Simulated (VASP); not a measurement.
# LiNbO3 (P1) in VASP: single point with PBE

Aim: the single point of LiNbO3 with PBE.

Everything below comes from runs of VASP 6.6.1. Logs are shortened: lines on timing, memory, paths and dates and some standing lists are left out, and cuts for length are marked.

### Step 1. The cell of the first run

The typed cell holds 80 atoms: a = 11.101 Å, b = 11.101 Å, c = 11.101 Å, α = 55.75°, β = 55.75°, γ = 55.75°.

### Step 2. Single point, PBE

The input, INCAR:

```
SYSTEM = LiNbO3
  PREC = Accurate
  ENCUT = 750
  EDIFF = 1E-6
  ISMEAR = -1
  SIGMA = 0.01
  LREAL = Auto
  LASPH = .TRUE.
  NELM = 120
  ALGO = Normal
  ISIF = 2
  LWAVE = .FALSE.
  LCHARG = .FALSE.
  GGA = PE
  NBANDS = 318
  GGA_COMPAT = .FALSE.
```

The input, KPOINTS:

```
regular mesh
0
G
  1 1 1
  0 0 0
```

The input, POSCAR:

```
LiNbO3
1.0
    5.1899002704      2.9963903182      9.3444464955
   -5.1899002704      2.9963903182      9.3444464955
    0.0000000000     -5.9927806363      9.3444464955
Li Nb O
16 16 48
Direct
    0.3588201782      0.3590211223      0.3589527293
    0.1087685420      0.1090874900      0.1089238138
    0.3587320524      0.3589775102      0.8590140750
    0.1087277528      0.1089856104      0.6090590790
    0.3586684412      0.8589748859      0.3590563003
    0.1087735712      0.6089060017      0.1091520719
    0.3588846988      0.8589445168      0.8589899847
    0.1086640377      0.6091245851      0.6088701980
    0.8586893215      0.3590905078      0.3590057516
    0.6087624771      0.1092071303      0.1090138173
    0.8587375407      0.3588504071      0.8589997269
    0.6086140959      0.1090973973      0.6090183141
    0.8587735225      0.8589995451      0.3590270276
    0.6087873336      0.6090997192      0.1090260796
    0.8586729924      0.8590425541      0.8589532188
    0.6087753884      0.6090558087      0.6090315056
    0.4991643455      0.4994699691      0.4994464930
    0.2491971791      0.2494554689      0.2494126834
    0.4991934937      0.4994676895      0.9994357309
    0.2491476654      0.2494982117      0.7493757154
    0.4991896647      0.9994589567      0.4994330107
    0.2491770299      0.7494437676      0.2494284208
    0.4991770777      0.9994541314      0.9994495955
    0.2491884532      0.7494294412      0.7494783191
    0.9991343576      0.4994370333      0.4994376143
    0.7491970861      0.2494441859      0.2494536742
    0.9992015109      0.4994808499      0.9993861781
    0.7491313897      0.2494371393      0.7494557962
    0.9992068091      0.9994697834      0.4994220834
    0.7491865911      0.7494715911      0.2493917236
    0.9991775968      0.9994528114      0.9994187429
    0.7492162330      0.7494109593      0.7494284540
    0.1399874414      0.3209296731      0.4452037590
    0.3207024110      0.4451815443      0.1402637726
    0.4449656461      0.1402776453      0.3209111377
    0.1949787526      0.0709392156      0.3902002795
    0.3900703144      0.1952239746      0.0708823724
    0.0707108525      0.3903005425      0.1951088811
    0.1400219070      0.3209743607      0.9451109030
    0.3206409033      0.4452461451      0.6401611369
    0.4449333669      0.1402897685      0.8209366274
    0.1949882304      0.0709431494      0.8901735957
    0.3900380312      0.1952572590      0.5708626565
    0.0706192652      0.3902604649      0.6951600631
    0.1400689239      0.8209703435      0.4451390678
    0.3206773931      0.9452353565      0.1402277285
    0.4448947645      0.6402867531      0.3209382894
    0.1949257219      0.5709497044      0.3901860176
    0.3900678752      0.6951989976      0.0709004178
    0.0706623248      0.8902801772      0.1951703174
    0.1400131888      0.8208988363      0.9452319584
    0.3206662983      0.9452523053      0.6402497572
    0.4449013575      0.6402905817      0.8209509999
    0.1949887633      0.5709008946      0.8902029576
    0.3900655962      0.6951820016      0.5709662746
    0.0706908617      0.8902737567      0.6952164425
    0.6400005065      0.3209457369      0.4451721088
    0.8207244957      0.4451805445      0.1401941657
    0.9449714738      0.1402802585      0.3209129540
    0.6949737066      0.0709166146      0.3902795304
    0.8900237463      0.1951950567      0.0709258705
    0.5707198896      0.3902943736      0.1951556357
    0.6400334668      0.3209344956      0.9451719732
    0.8205804865      0.4452949173      0.6401661754
    0.9449308156      0.1403607440      0.8209154805
    0.6950173878      0.0708841842      0.8902488278
    0.8900531233      0.1951772439      0.5709420393
    0.5706418436      0.3902282735      0.6951945527
    0.6400487399      0.8209559012      0.4451778920
    0.8206130643      0.9453195717      0.1401982740
    0.9448766965      0.6402987419      0.3209054554
    0.6949206591      0.5709713501      0.3901911263
    0.8900428749      0.6952259296      0.0708697714
    0.5706431160      0.8902484124      0.1951949688
    0.6400565156      0.8209089865      0.9451909159
    0.8207253935      0.9452032850      0.6402361565
    0.9449457535      0.6402706627      0.8208579956
    0.6949746546      0.5709117723      0.8901471243
    0.8900623810      0.6952836900      0.5708291419
    0.5706670127      0.8902614407      0.6952169706
```

Potentials or basis: VASP PAW PBE potentials, release 64 (Li_sv, Nb_sv, O).

Command:

```console
$ cat potpaw_PBE.64/Li_sv/POTCAR potpaw_PBE.64/Nb_sv/POTCAR potpaw_PBE.64/O/POTCAR > POTCAR
$ mpirun -np 1 vasp_gam > vasp.out
```

OUTCAR:

```text
SYSTEM = LiNbO3
   PREC = Accurate
   ENCUT = 750
   EDIFF = 1E-6
   ISMEAR = -1
   LREAL = Auto
   LASPH = .TRUE.
   NELM = 120
   ISIF = 2
   GGA = PE

 ion  position               nearest neighbor table
   1  0.359  0.359  0.359-  43 2.09  62 2.09  48 2.09  34 2.25  35 2.25  33 2.25
   2  0.109  0.109  0.109-  39 2.09  46 2.09  59 2.09  61 2.25  42 2.25  50 2.25
   3  0.359  0.359  0.859-  54 2.09  37 2.09  68 2.09  41 2.25  39 2.25  40 2.25
   4  0.109  0.109  0.609-  52 2.09  65 2.09  33 2.09  67 2.25  56 2.25  36 2.25
   5  0.359  0.859  0.359-  36 2.09  55 2.09  74 2.09  45 2.25  47 2.25  46 2.25
   6  0.109  0.609  0.109-  71 2.09  34 2.09  51 2.09  38 2.25  73 2.25  54 2.25
[... 72 lines left out ...]
  79  0.890  0.695  0.571-  32 1.88  13 2.09  25 2.17   8 2.25
  80  0.571  0.890  0.695-  32 1.88   7 2.09  21 2.17  12 2.25

  LATTYP: Found a trigonal (rhomboedric) cell.
 ALAT       =    11.1009954537
 COS(alpha) =     0.5628563531

  Lattice vectors:

 A1 = (   5.1899002704,   2.9963903182,   9.3444464955)
 A2 = (  -5.1899002704,   2.9963903182,   9.3444464955)
 A3 = (   0.0000000000,  -5.9927806363,   9.3444464955)

Analysis of symmetry for initial positions (statically):
=====================================================================
 Subroutine PRICEL returns:
 Original cell was already a primitive cell.

 Routine SETGRP: Setting up the symmetry group for a
 trigonal (rhombohedral) supercell.

 Subroutine GETGRP returns: Found  1 space group operations
 (whereof  1 operations were pure point group operations)
 out of a pool of 12 trial point group operations.

The static configuration has the point symmetry C_1 .

Analysis of symmetry for dynamics (positions and initial velocities):
=====================================================================
 Subroutine PRICEL returns:
 Original cell was already a primitive cell.

 Routine SETGRP: Setting up the symmetry group for a
 trigonal (rhombohedral) supercell.

 Subroutine GETGRP returns: Found  1 space group operations
 (whereof  1 operations were pure point group operations)
 out of a pool of 12 trial point group operations.

The dynamic configuration has the point symmetry C_1 .

 Subroutine INISYM returns: Found  1 space group operations
 (whereof  1 operations are pure point group operations),
 and found     1 'primitive' translations

----------------------------------------------------------------------------------------

                                     Primitive cell

  volume of cell :     871.8911

[... 227 lines left out ...]
   ISYM   =      2    0-nonsym 1-usesym 2-fastsym
   POTIM  = 0.5000    time-step for ionic-motion
   TEBEG  =    0.0;   TEEND  =   0.0 temperature during run
   PSTRESS=    0.0 pullay stress
   NELECT =     544.0000    total number of electrons
   NUPDOWN=      -1.0000    fix difference up-down
   EMIN   =  10.00;   EMAX   =-10.00  energy-range for DOS
   EFERMI =   0.00;   METHOD = LEGACY
   ISMEAR =    -1;   SIGMA  =   0.01  broadening in eV -4-tet -1-fermi 0-gaus
   EFERMI_NEDOS =   21; number of points for ismear=-14 and -15
   IALGO  =     38    algorithm
   IMIX   =      4    mixing-type and parameters
     AMIX     =   0.40;   BMIX     =  1.00
     AMIX_MAG =   1.60;   BMIX_MAG =  1.00
  volume/ion in A,a.u.               =      10.90        73.55
  Fermi-wavevector in a.u.,A,eV,Ry     =   1.398901  2.643540 26.625577  1.956925
  Thomas-Fermi vector in A             =   2.522014
   LORBIT       =      0    0 simple, 1 ext, 2 COOP (PROOUT), +10 PAW based schemes
   GGA     = PE    functional components
   LHFCALC =     F    Hartree Fock is set to
   AEXX    =    0.0000 exact exchange contribution
   IVDW    =     0    specifies the selected vdW correction
   LEPSILON=     F    determine dielectric tensor
   LRPA    =     F    only Hartree local field effects (RPA)
 non-spin polarized calculation
  energy-cutoff  :      750.00
  volume of cell :      871.89
 maximum number of plane-waves:     20340
 NGX is ok and might be reduce to    98

 number of electron     543.9999975 magnetization

 Free energy of the ion-electron system (eV)
  ---------------------------------------------------
  ext. energy  EPLUGINS =         0.00000000
  ---------------------------------------------------
  free energy    TOTEN  =      -640.32402533 eV

  energy without entropy =     -640.32402533  energy(sigma->0) =     -640.32402533

 E-fermi :   3.5790     XC(G=0): -10.6650

 val. band max:        3.3079047946   @ k =   0.0000   0.0000   0.0000
 cond. band min:       6.9927196905   @ k =   0.0000   0.0000   0.0000
 fundamental gap:      3.6848148960
 Fermi energy:         3.5790258855

 k-point     1 :       0.0000    0.0000    0.0000
  band No.  band energies     occupation
      1     -50.9049      2.00000
      2     -50.9008      2.00000
      3     -50.9006      2.00000
      4     -50.9003      2.00000
      5     -50.8986      2.00000
      6     -50.8986      2.00000
[... 276 lines left out ...]
    283       7.1289      0.00000
    284       7.4433      0.00000
 [bands above 284 left out]

------------------------ aborting loop because EDIFF is reached ----------------------------------------

  FORCE on cell =-STRESS in cart. coord.  units (eV):
  Direction    XX          YY          ZZ          XY          YZ          ZX
  --------------------------------------------------------------------------------------
  -------------------------------------------------------------------------------------
  Total       -2.2561658     -2.2123976     -0.6212016      0.0096796      0.0439296      0.0248120
  in kB       -4.1459052     -4.0654772     -1.1415131      0.0177871      0.0807246      0.0455942
  external PRESSURE =      -3.1176319 kB  Pullay stress =       0.0000000 kB

 VOLUME and BASIS-vectors are now :
 -----------------------------------------------------------------------------
  energy-cutoff  :      750.00
  volume of cell :      871.89
      direct lattice vectors                 reciprocal lattice vectors
     5.189900270  2.996390318  9.344446495     0.096340965  0.055622482  0.035671811
    -5.189900270  2.996390318  9.344446495    -0.096340965  0.055622482  0.035671811
     0.000000000 -5.992780636  9.344446495     0.000000000 -0.111244964  0.035671811

 POSITION                                       TOTAL-FORCE (eV/Angst)
 -----------------------------------------------------------------------------------
     -0.00104     -0.00019     10.06204        -0.001487     -0.000826      0.007491
     -0.00166      0.00003      3.05358        -0.000205     -0.002104      0.004616
     -0.00127     -2.99734     14.73361        -0.000825      0.000513      0.002484
     -0.00134     -2.99760      7.72573        -0.001575      0.001568      0.005129
     -2.59654      1.49679     14.73339         0.001286      0.003590      0.003437
     -2.59564      1.49632      7.72628        -0.003628      0.004383      0.006539
[... 72 lines left out ...]
      1.01088      1.32946     20.14826         0.012059     -0.014199     -0.015585
     -1.65866      0.21123     20.14799         0.003289      0.014790     -0.011989
 -----------------------------------------------------------------------------------
    total drift:                                0.097359      0.024597      0.018860

  FREE ENERGIE OF THE ION-ELECTRON SYSTEM (eV)
  ---------------------------------------------------
  free  energy   TOTEN  =      -640.3240253284 eV

  energy  without entropy=     -640.3240253284  energy(sigma->0) =     -640.32402533
```

It took 56 min on 1 thread of Intel Xeon 8259CL, shared host; peak memory 1.9 GiB.

What came out:

* Free energy: -640.3240 eV
* Pressure: -0.3 GPa
* Largest force: 0.039 eV/Å
* Band gap on the k mesh: 3.68 eV

Forces in eV/Å, atoms in the order of the input:
```
Li  -0.001 -0.001  0.007
Li   0.000 -0.002  0.005
Li  -0.001  0.001  0.002
Li  -0.002  0.002  0.005
Li   0.001  0.004  0.003
Li  -0.004  0.004  0.007
Li  -0.003  0.001  0.010
Li   0.003 -0.003  0.005
Li   0.002  0.000  0.005
Li   0.005 -0.001  0.007
Li  -0.001  0.003  0.006
Li   0.005  0.001  0.005
Li  -0.002  0.000  0.006
Li   0.003  0.000  0.008
Li   0.003  0.000  0.005
Li  -0.001  0.002  0.007
Nb  -0.001  0.001  0.031
Nb   0.002  0.000  0.035
Nb   0.001 -0.001  0.036
Nb   0.002 -0.004  0.037
Nb   0.001 -0.002  0.036
Nb  -0.004  0.001  0.035
Nb   0.003  0.002  0.034
Nb  -0.004  0.001  0.035
Nb  -0.003  0.003  0.036
Nb   0.003  0.002  0.033
Nb  -0.001  0.001  0.032
Nb   0.004  0.003  0.037
Nb  -0.003 -0.003  0.035
Nb  -0.004  0.000  0.036
Nb   0.001 -0.001  0.039
Nb  -0.005  0.004  0.035
O   -0.003  0.016 -0.017
O    0.013 -0.005 -0.012
O   -0.012 -0.008 -0.015
O   -0.014 -0.004 -0.012
O    0.010 -0.010 -0.014
O    0.004  0.012 -0.012
O   -0.002  0.013 -0.013
O    0.012 -0.006 -0.013
O   -0.009 -0.008 -0.014
O   -0.015 -0.006 -0.012
O    0.011 -0.009 -0.015
O   -0.001  0.015 -0.015
O   -0.001  0.015 -0.017
O    0.012 -0.008 -0.015
O   -0.008 -0.009 -0.012
O   -0.012 -0.005 -0.011
O    0.011 -0.010 -0.015
O    0.005  0.015 -0.012
O   -0.005  0.014 -0.016
O    0.013 -0.006 -0.014
O   -0.006 -0.010 -0.010
O   -0.013 -0.007 -0.014
O    0.012 -0.007 -0.017
O    0.002  0.016 -0.014
O   -0.005  0.015 -0.011
O    0.011 -0.006 -0.009
O   -0.011 -0.008 -0.014
O   -0.014 -0.001 -0.014
O    0.011 -0.011 -0.014
O    0.002  0.014 -0.016
O   -0.005  0.015 -0.016
O    0.013 -0.008 -0.013
O   -0.008 -0.009 -0.015
O   -0.016 -0.005 -0.014
O    0.008 -0.009 -0.014
O    0.000  0.014 -0.014
O   -0.003  0.015 -0.018
O    0.014 -0.009 -0.015
O   -0.004 -0.010 -0.011
O   -0.011 -0.005 -0.012
O    0.009 -0.012 -0.015
O    0.002  0.014 -0.011
O   -0.006  0.016 -0.015
O    0.013 -0.007 -0.014
O   -0.006 -0.012 -0.010
O   -0.011 -0.007 -0.012
O    0.012 -0.014 -0.016
O    0.003  0.015 -0.012
```

Caveat: the k points lie up to 0.73 Å⁻¹ apart. PBE gaps usually lie below the measured ones, often by a third to a half.
